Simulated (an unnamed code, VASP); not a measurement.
## TiO2 in VASP and in the unnamed code

```
Ti O
1.0
     2.70603   -2.70666    0.00000
     2.70603    2.70666    0.00000
    -2.63353    0.00000    4.79664
Ti O
2 4
Cartesian
  2.0477 1.9807 1.1992
  0.7309 -1.9807 3.5975
  -0.6205 -0.6563 3.2001
  3.3990 0.6563 1.5966
  2.0823 -0.6563 3.9949
  0.6963 0.6563 0.8018
```

Alike in both runs: task single point; functional PBE; k mesh 2 × 2 × 2; occupations gaussian, width 0.02 eV; no spin polarisation.

|  | VASP | unnamed code |
| --- | --- | --- |
| version | VASP 6.6.1 | unnamed code |
| potentials or method | VASP PAW PBE potentials, release 64 (Ti_sv, O) | scalar-relativistic, plane waves, PAW |
| plane-wave cutoff (eV) | 520 | 420 |
| valence electrons in the cell | 48 | 48 |

The unnamed code gave:

```
gap on the k mesh at the Fermi level (eV)                     : 2.05
least direct gap on the mesh (eV)                             : 2.48
pressure (GPa)                                                : -2.6
traceless stress, the component that is largest in VASP (GPa) : 6.99
rms of the force components (eV/Å)                            : 0.146
```

**Question.** Estimate VASP's values.

**Answer.** gap on the k mesh at the Fermi level (eV): 2.03; least direct gap on the mesh (eV): 2.46; pressure (GPa): -1.9; traceless stress, the component that is largest in VASP (GPa): 7.07; rms of the force components (eV/Å): 0.135.

Atom by atom the forces differ by 0.012 eV/Å (rms over components). The functional is the same, so the differences come from potentials, cutoffs and numerics.

The k mesh is coarse, so the values compare programs but aren't converged.

How long it took:

- unnamed code: 0.52 s of wall time on 1 thread of an Intel Xeon 6975P-C (Granite Rapids), started by `dft run input.yaml --threads 1 --pin off --max-ram 2560MiB --backend cpu --events-out ev --progress --plain --runs-dir out`.

Each run was timed once on a host shared with other jobs, which can slow it. A time includes anything else that the run computed. The unnamed code was a development build. These times show the scale of the cost.
